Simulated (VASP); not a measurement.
# LiZnF4 (P4/mmm) in VASP: notebook

LiZnF4 is run at these levels: PBE; tasks: single point, relaxation of cell and atoms.

Everything below comes from runs of VASP 6.6.1. Logs are shortened: lines on timing, memory, paths and dates and some standing lists are left out, and cuts for length are marked.

### 1 The cell of the first run

Symmetry: P4/mmm, No. 123, tetragonal system. The conventional cell has a = 3.517 Å, b = 3.517 Å, c = 5.112 Å, α = 90.00°, β = 90.00°, γ = 90.00°. Li (site symmetry 4/mmm) has 8 F at 2.20 Å within 2.9 Å. Zn (site symmetry 4/mmm) has 8 F at 2.15 Å within 2.8 Å. F (site symmetry 2mm) has 2 Zn at 2.15 Å and 2 Li at 2.20 Å and 6 F at 2.48 to 2.63 Å within 2.8 Å.

### 2 Single point, PBE

INCAR reads:

```
ALGO = Normal
EDIFF = 1E-6
ENCUT = 520
GGA = PE
ISIF = 2
ISMEAR = 0
LASPH = True
LCHARG = False
LREAL = False
LWAVE = False
NBANDS = 30
NELM = 100
PREC = Accurate
SIGMA = 0.1
```

KPOINTS reads:

```
k-points
0
Gamma
  10 10 8
```

POSCAR reads:

```
LiZnF4
1.0
    3.5168178637      0.0000000000      0.0000000000
    0.0000000000      3.5168178637      0.0000000000
    0.0000000000      0.0000000000      5.1117944157
Li Zn F
1 1 4
Direct
    0.0000000000      0.0000000000      0.0000000000
    0.5000000000      0.5000000000      0.5000000000
    0.5000000000      0.0000000000      0.2574316145
    0.0000000000      0.5000000000      0.7425683855
    0.5000000000      0.0000000000      0.7425683855
    0.0000000000      0.5000000000      0.2574316145
```

Potentials or basis: VASP PAW PBE potentials, release 64 (Li_sv, Zn, F).

Run with:

```bash
$ cat potpaw_PBE.64/Li_sv/POTCAR potpaw_PBE.64/Zn/POTCAR potpaw_PBE.64/F/POTCAR > POTCAR
$ mpirun -np 1 vasp_std > vasp.out
```

OUTCAR:

```text
EDIFF = 1E-6
   ENCUT = 520
   GGA = PE
   ISIF = 2
   ISMEAR = 0
   LASPH = True
   LREAL = False
   NELM = 100
   PREC = Accurate

 ion  position               nearest neighbor table
   1  0.000  0.000  0.000-   3 2.20   4 2.20   5 2.20   6 2.20   4 2.20   6 2.20   3 2.20   5 2.20

   2  0.500  0.500  0.500-   3 2.15   4 2.15   5 2.15   6 2.15   3 2.15   5 2.15   4 2.15   6 2.15

   3  0.500  0.000  0.257-   2 2.15   2 2.15   1 2.20   1 2.20
   4  0.000  0.500  0.743-   2 2.15   2 2.15   1 2.20   1 2.20
   5  0.500  0.000  0.743-   2 2.15   2 2.15   1 2.20   1 2.20
   6  0.000  0.500  0.257-   2 2.15   2 2.15   1 2.20   1 2.20

  LATTYP: Found a simple tetragonal cell.
 ALAT       =     3.5168178637
 C/A-ratio  =     1.4535283355

  Lattice vectors:

 A1 = (   3.5168178637,   0.0000000000,   0.0000000000)
 A2 = (   0.0000000000,   3.5168178637,   0.0000000000)
 A3 = (   0.0000000000,   0.0000000000,   5.1117944157)

Analysis of symmetry for initial positions (statically):
=====================================================================
 Subroutine PRICEL returns:
 Original cell was already a primitive cell.

 Routine SETGRP: Setting up the symmetry group for a
 simple tetragonal supercell.

 Subroutine GETGRP returns: Found 16 space group operations
 (whereof 16 operations were pure point group operations)
 out of a pool of 16 trial point group operations.

The static configuration has the point symmetry D_4h.

Analysis of symmetry for dynamics (positions and initial velocities):
=====================================================================
 Subroutine PRICEL returns:
 Original cell was already a primitive cell.

 Routine SETGRP: Setting up the symmetry group for a
 simple tetragonal supercell.

 Subroutine GETGRP returns: Found 16 space group operations
 (whereof 16 operations were pure point group operations)
 out of a pool of 16 trial point group operations.

The dynamic configuration has the point symmetry D_4h.

 Subroutine INISYM returns: Found 16 space group operations
 (whereof 16 operations are pure point group operations),
 and found     1 'primitive' translations

----------------------------------------------------------------------------------------

                                     Primitive cell

  volume of cell :      63.2227
[... 97 lines left out ...]
   EDIFF  = 0.1E-05   stopping-criterion for ELM
   LREAL  =      F    real-space projection
   EDIFFG = 0.1E-04   stopping-criterion for IOM
   NSW    =      0    number of steps for IOM
   IBRION =     -1    ionic relax: 0-MD 1-quasi-New 2-CG
   NFREE  =      0    steps in history (QN), initial steepest desc. (CG)
   ISIF   =      2    stress and relaxation
   ISYM   =      2    0-nonsym 1-usesym 2-fastsym
   POTIM  = 0.5000    time-step for ionic-motion
   TEBEG  =    0.0;   TEEND  =   0.0 temperature during run
   PSTRESS=    0.0 pullay stress
   NELECT =      43.0000    total number of electrons
   NUPDOWN=      -1.0000    fix difference up-down
   EMIN   =  10.00;   EMAX   =-10.00  energy-range for DOS
   EFERMI =   0.00;   METHOD = LEGACY
   ISMEAR =     0;   SIGMA  =   0.10  broadening in eV -4-tet -1-fermi 0-gaus
   EFERMI_NEDOS =   21; number of points for ismear=-14 and -15
   IALGO  =     38    algorithm
   IMIX   =      4    mixing-type and parameters
     AMIX     =   0.40;   BMIX     =  1.00
     AMIX_MAG =   1.60;   BMIX_MAG =  1.00
  volume/ion in A,a.u.               =      10.54        71.11
  Fermi-wavevector in a.u.,A,eV,Ry     =   1.439704  2.720646 28.201451  2.072748
  Thomas-Fermi vector in A             =   2.558530
   LORBIT       =      0    0 simple, 1 ext, 2 COOP (PROOUT), +10 PAW based schemes
   GGA     = PE    functional components
   LHFCALC =     F    Hartree Fock is set to
   AEXX    =    0.0000 exact exchange contribution
   IVDW    =     0    specifies the selected vdW correction
   LEPSILON=     F    determine dielectric tensor
   LRPA    =     F    only Hartree local field effects (RPA)
 non-spin polarized calculation
 Gauss-broadening in eV      SIGMA  =   0.10
  energy-cutoff  :      520.00
  volume of cell :       63.22
 maximum number of plane-waves:      1743
 NGX is ok and might be reduce to    28

 number of electron      43.0000038 magnetization

 Free energy of the ion-electron system (eV)
  ---------------------------------------------------
  ext. energy  EPLUGINS =         0.00000000
  ---------------------------------------------------
  free energy    TOTEN  =       -22.11878094 eV

  energy without entropy =      -22.07520105  energy(sigma->0) =      -22.09699099

 E-fermi :  -1.7359     XC(G=0):  -9.9945

 val. band max:       -1.7401904062   @ k =   0.3000   0.3000   0.3750
 cond. band min:      -1.7335232257   @ k =   0.1000   0.0000   0.0000
 fundamental gap:      0.0066671805
 Fermi energy:        -1.7358816866

 k-point     1 :       0.0000    0.0000    0.0000
  band No.  band energies     occupation
      1     -43.3089      2.00000
      2     -22.8774      2.00000
      3     -22.2788      2.00000
      4     -21.6587      2.00000
      5     -21.2046      2.00000
      6      -6.3044      2.00000
[... 781 lines left out ...]
     29      13.0398      0.00000
     30      14.3460      0.00000

 [... further k-points ...]

------------------------ aborting loop because EDIFF is reached ----------------------------------------

  FORCE on cell =-STRESS in cart. coord.  units (eV):
  Direction    XX          YY          ZZ          XY          YZ          ZX
  --------------------------------------------------------------------------------------
  -------------------------------------------------------------------------------------
  Total        0.0003163      0.0003163     -0.0180002      0.0000000      0.0000000      0.0000000
  in kB        0.0080153      0.0080153     -0.4561568      0.0000000      0.0000000      0.0000000
  external PRESSURE =      -0.1467087 kB  Pullay stress =       0.0000000 kB

 VOLUME and BASIS-vectors are now :
 -----------------------------------------------------------------------------
  energy-cutoff  :      520.00
  volume of cell :       63.22
      direct lattice vectors                 reciprocal lattice vectors
     3.516817864  0.000000000  0.000000000     0.284347964  0.000000000  0.000000000
     0.000000000  3.516817864  0.000000000     0.000000000  0.284347964  0.000000000
     0.000000000  0.000000000  5.111794416     0.000000000  0.000000000  0.195626021

 POSITION                                       TOTAL-FORCE (eV/Angst)
 -----------------------------------------------------------------------------------
      0.00000      0.00000      0.00000        -0.000000     -0.000000     -0.000000
      1.75841      1.75841      2.55590        -0.000000     -0.000000     -0.000000
      1.75841      0.00000      1.31594         0.000000      0.000000     -0.030369
      0.00000      1.75841      3.79586        -0.000000     -0.000000      0.030369
      1.75841      0.00000      3.79586        -0.000000     -0.000000      0.030369
      0.00000      1.75841      1.31594        -0.000000      0.000000     -0.030369
 -----------------------------------------------------------------------------------
    total drift:                                0.000000      0.000000      0.000000

  FREE ENERGIE OF THE ION-ELECTRON SYSTEM (eV)
  ---------------------------------------------------
  free  energy   TOTEN  =       -22.1187809408 eV

  energy  without entropy=      -22.0752010474  energy(sigma->0) =      -22.09699099
```

stdout:

```text
POSCAR found type information on POSCAR LiZnF
 POSCAR found :  3 types and       6 ions
 scaLAPACK will be used
 LDA part: xc-table for (Slater+PW92), standard interpolation
 POSCAR, INCAR and KPOINTS ok, starting setup
 FFT: planning ... GRIDC
 FFT: planning ... GRID_SOFT
 FFT: planning ... GRID
 WAVECAR not read
 entering main loop
```

It took 2.7 min on 1 thread of Intel Xeon Platinum 8259CL at 2.50GHz (Skylake/Cascade Lake), shared host; peak memory 0.3 GiB.

What came out:

* Free energy: -22.1188 eV
* Largest force: 0.030 eV/Å
* Band gap on the k mesh: zero (an odd number of electrons rules out a gap without spin polarisation)

Forces on the atoms (eV/Å):
```
Li   0.000  0.000  0.000
Zn   0.000  0.000  0.000
F    0.000  0.000 -0.030
F    0.000  0.000  0.030
F    0.000  0.000  0.030
F    0.000  0.000 -0.030
```

Levels at points of the mesh, in eV from the Fermi level:
```csv
k point,band 18,band 19,band 20,band 21,band 22,band 23,band 24,band 25,band 26,band 27
"(0.00, 0.00, 0.00)",-0.56,-0.56,-0.06,0.07,0.07,5.36,11.44,12.44,13.38,13.88
"(0.50, 0.00, 0.00)",-1.36,-1.13,-0.39,-0.39,-0.06,7.77,10.77,12.23,13.93,14.87
"(0.50, 0.50, 0.00)",-0.07,-0.07,-0.02,0.15,0.21,8.47,11.66,11.66,13.34,13.45
"(0.00, 0.00, 0.50)",-0.44,-0.44,-0.43,-0.03,-0.03,6.34,9.38,12.37,14.48,14.57
"(0.50, 0.00, 0.50)",-1.39,-1.14,-0.87,-0.72,-0.53,8.03,11.10,11.30,14.08,15.32
"(0.50, 0.50, 0.50)",-1.10,-0.25,0.07,0.12,0.22,8.69,13.11,13.11,13.30,13.47
```

Caveat: the cutoff is under 1.25 times the usual one of these potentials, so pressure, stress and relaxed cells hold a basis-set (Pulay) error; an odd number of electrons without spin polarisation forces a metal; a magnetic or distorted state may lie lower.

### 3 Relaxation of cell and atoms, PBE

This run uses another cell than the first one, of 10.47 Å³/atom.

INCAR reads:

```
SYSTEM = LiZnF4
ALGO = Normal
EDIFF = 1E-7
EDIFFG = -0.01
ENCUT = 600
GGA = PE
IBRION = 2
ISIF = 3
ISMEAR = 0
LASPH = .True.
LCHARG = .False.
LREAL = .False.
LWAVE = .False.
NELM = 100
NSW = 100
PREC = Accurate
SIGMA = 0.1
```

KPOINTS reads:

```
k-points
0
Gamma
  10 10 8
  0 0 0
```

POSCAR reads:

```
LiZnF4
1.0
    3.5567055646      0.0000000000      0.0000000000
    0.0000000000      3.5567055646      0.0000000000
    0.0000000000      0.0000000000      4.9650377829
Li Zn F
1 1 4
Direct
    0.0000000000      0.0000000000      0.0000000000
    0.5000000000      0.5000000000      0.5000000000
    0.5000000000      0.0000000000      0.2552391451
    0.0000000000      0.5000000000      0.7447608549
    0.5000000000      0.0000000000      0.7447608549
    0.0000000000      0.5000000000      0.2552391451
```

Potentials or basis: VASP PAW PBE potentials, release 64 (Li_sv, Zn, F).

Run with:

```bash
$ cat potpaw_PBE.64/Li_sv/POTCAR potpaw_PBE.64/Zn/POTCAR potpaw_PBE.64/F/POTCAR > POTCAR
$ mpirun -np 1 vasp_std > vasp.out
```

Wall time 25 min (1 thread of Intel Xeon Platinum 8259CL at 2.50GHz (Skylake/Cascade Lake), shared host); peak memory 0.32 GiB.

Results (log left out):

| Property | Result |
| --- | --- |
| Free energy | -22.1234 eV |
| Relaxed volume | 10.49 Å³/atom |
| Relaxed cell | a = 3.518 Å, b = 3.518 Å, c = 5.087 Å, α = 90.00°, β = 90.00°, γ = 90.00° |
| Space group after relaxing (to 0.1 Å) | P4/mmm (No. 123) |
| Energy gained by relaxing | 0.4 meV/atom |
| Ionic steps | 18 |
| Pressure after relaxing | 0.0 GPa |
| Largest force after relaxing | 0.003 eV/Å |
| Band gap on the k mesh | zero (an odd number of electrons rules out a gap without spin polarisation) |

Forces in eV/Å, atoms in the order of the input:
```
Li   0.000  0.000  0.000
Zn   0.000  0.000  0.000
F    0.000  0.000  0.003
F    0.000  0.000 -0.003
F    0.000  0.000 -0.003
F    0.000  0.000  0.003
```

The path:
| step | energy change (eV) | largest force (eV/Å) | pressure (GPa) | volume (Å³) |
| --- | --- | --- | --- | --- |
| 1 | 0.0000 | 0.0216 | -0.05 | 62.81 |
| 2 | -0.0002 | 0.0093 | -0.03 | 62.78 |
| 3 | -0.0003 | 0.0198 | 0.00 | 62.70 |
| 4 | -0.0005 | 0.0174 | 0.06 | 62.68 |
| 5 | -0.0011 | 0.0106 | 0.21 | 62.61 |
| 6 | -0.0016 | 0.0050 | 0.55 | 62.46 |
| 7 | -0.0016 | 0.0049 | 0.54 | 62.47 |
| 8 | -0.0019 | 0.0045 | 0.51 | 62.50 |
| 9 | -0.0021 | 0.0034 | 0.51 | 62.56 |
| 10 | -0.0021 | 0.0019 | 0.44 | 62.68 |
| 11 | -0.0022 | 0.0027 | 0.43 | 62.62 |
| 12 | -0.0023 | 0.0001 | 0.36 | 62.67 |
| 13 | -0.0026 | 0.0079 | 0.16 | 62.82 |
| 14 | -0.0025 | 0.0232 | -0.26 | 63.12 |
| 15 | -0.0027 | 0.0132 | 0.01 | 62.93 |
| 16 | -0.0027 | 0.0129 | 0.01 | 62.92 |
| 17 | -0.0027 | 0.0110 | 0.00 | 62.93 |
| 18 | -0.0027 | 0.0034 | 0.01 | 62.95 |

Final structure:
```xyz
6
Lattice="3.5176 0.0000 0.0000 0.0000 3.5176 0.0000 0.0000 0.0000 5.0871" Properties=species:S:1:pos:R:3 pbc="T T T"
Li    0.0000    0.0000    0.0000
Zn    1.7588    1.7588    2.5436
F     1.7588    0.0000    1.3039
F     0.0000    1.7588    3.7833
F     1.7588    0.0000    3.7833
F     0.0000    1.7588    1.3039
```

Levels at points of the mesh, in eV from the Fermi level:
```tsv
k point	band 18	band 19	band 20	band 21	band 22	band 23	band 24	band 25
(0.00, 0.00, 0.00)	-0.57	-0.57	-0.05	0.07	0.07	5.36	11.46	12.49
(0.50, 0.00, 0.00)	-1.37	-1.13	-0.39	-0.37	-0.05	7.76	10.77	12.33
(0.50, 0.50, 0.00)	-0.05	-0.05	-0.03	0.15	0.21	8.46	11.68	11.68
(0.00, 0.00, 0.50)	-0.44	-0.44	-0.42	-0.04	-0.04	6.34	9.41	12.37
(0.50, 0.00, 0.50)	-1.40	-1.14	-0.89	-0.71	-0.53	8.02	11.09	11.35
(0.50, 0.50, 0.50)	-1.13	-0.26	0.07	0.11	0.22	8.69	13.11	13.11
```

Caveat: the cutoff is under 1.25 times the usual one of these potentials, so pressure, stress and relaxed cells hold a basis-set (Pulay) error; an odd number of electrons without spin polarisation forces a metal; a magnetic or distorted state may lie lower.

### 4 Single point, PBE

This run uses another cell than the first one, of 9.86 Å³/atom.

INCAR reads:

```
SYSTEM = LiZnF4
PREC = Accurate
ENCUT = 520
EDIFF = 1E-6
ISMEAR = 0
SIGMA = 0.1
LREAL = .FALSE.
LASPH = .TRUE.
NELM = 100
ALGO = Normal
ISIF = 2
LWAVE = .FALSE.
LCHARG = .FALSE.
GGA = PE
NBANDS = 30
```

KPOINTS reads:

```
Automatic mesh
0
G
  6 6 4
  0 0 0
```

POSCAR reads:

```
LiZnF4
1.0
    3.4714975000      0.0000000000      0.0000000000
    0.0000000000      3.4714975000      0.0000000000
    0.0000000000      0.0000000000      4.9094388500
Li Zn F
1 1 4
Direct
    0.0000000000      0.0000000000      0.0000000000
    0.5000000000      0.5000000000      0.5000000000
    0.5000000000      0.0000000000      0.2500000000
    0.0000000000      0.5000000000      0.7500000000
    0.5000000000      0.0000000000      0.7500000000
    0.0000000000      0.5000000000      0.2500000000
```

Run with:

```bash
$ cat potpaw_PBE.64/Li_sv/POTCAR potpaw_PBE.64/Zn/POTCAR potpaw_PBE.64/F/POTCAR > POTCAR
$ mpirun -np 1 vasp_std > vasp.out
```

Wall time 48 s (1 thread of Intel Xeon Platinum 8259CL at 2.50GHz (Skylake/Cascade Lake), shared host); peak memory 0.2 GiB.

The run converged. Its results:

```yaml
Free_energy: -22.0485 eV
Largest_force: 0.112 eV/Å
Band_gap_on_the_k_mesh: zero (an odd number of electrons rules out a gap without spin polarisation)
```

Forces in eV/Å, atoms in the order of the input:
```
Li   0.000  0.000  0.000
Zn   0.000  0.000  0.000
F    0.000  0.000  0.112
F    0.000  0.000 -0.112
F    0.000  0.000 -0.112
F    0.000  0.000  0.112
```

Levels at points of the mesh, in eV from the Fermi level:
| k point | band 19 | band 20 | band 21 | band 22 | band 23 | band 24 |
| --- | --- | --- | --- | --- | --- | --- |
| (0.00, 0.00, 0.00) | -0.67 | -0.01 | 0.07 | 0.07 | 5.57 | 11.83 |
| (0.50, 0.00, 0.00) | -1.23 | -0.38 | -0.33 | 0.01 | 8.03 | 10.92 |
| (0.50, 0.50, 0.00) | 0.00 | 0.00 | 0.13 | 0.19 | 8.69 | 12.00 |
| (0.00, 0.00, 0.50) | -0.49 | -0.38 | -0.08 | -0.08 | 6.63 | 9.72 |
| (0.50, 0.00, 0.50) | -1.22 | -1.07 | -0.68 | -0.58 | 8.33 | 11.22 |
| (0.50, 0.50, 0.50) | -0.32 | 0.04 | 0.04 | 0.24 | 8.99 | 13.40 |

Caveat: the cutoff is under 1.25 times the usual one of these potentials, so pressure, stress and relaxed cells hold a basis-set (Pulay) error; an odd number of electrons without spin polarisation forces a metal; a magnetic or distorted state may lie lower.

### 5 Overview

| task | cell | k mesh | cutoff (eV) | gap on the mesh (eV) | largest force (eV/Å) |
| --- | --- | --- | --- | --- | --- |
| single point | a = 3.517, b = 3.517, c = 5.112 Å, 6 atoms, atomic positions A | 10 × 10 × 8 | 520 | none | 0.03 |
| relaxation of cell and atoms | relaxed from a = 3.557, b = 3.557, c = 4.965 Å, 6 atoms, atomic positions B | 10 × 10 × 8 | 600 | none | - |
| single point | a = 3.471, b = 3.471, c = 4.909 Å, 6 atoms, atomic positions C | 6 × 6 × 4 | 520 | none | 0.11 |

Alike in all rows: level PBE; potentials or basis VASP PAW PBE potentials, release 64 (Li_sv, Zn, F); no spin polarisation; smearing gaussian 0.1 eV.

Caveats: the cutoff is under 1.25 times the usual one of these potentials, so pressure, stress and relaxed cells hold a basis-set (Pulay) error; an odd number of electrons without spin polarisation forces a metal; a magnetic or distorted state may lie lower.

Total energies depend on the potentials used, so only differences within one code and one set of settings carry meaning.
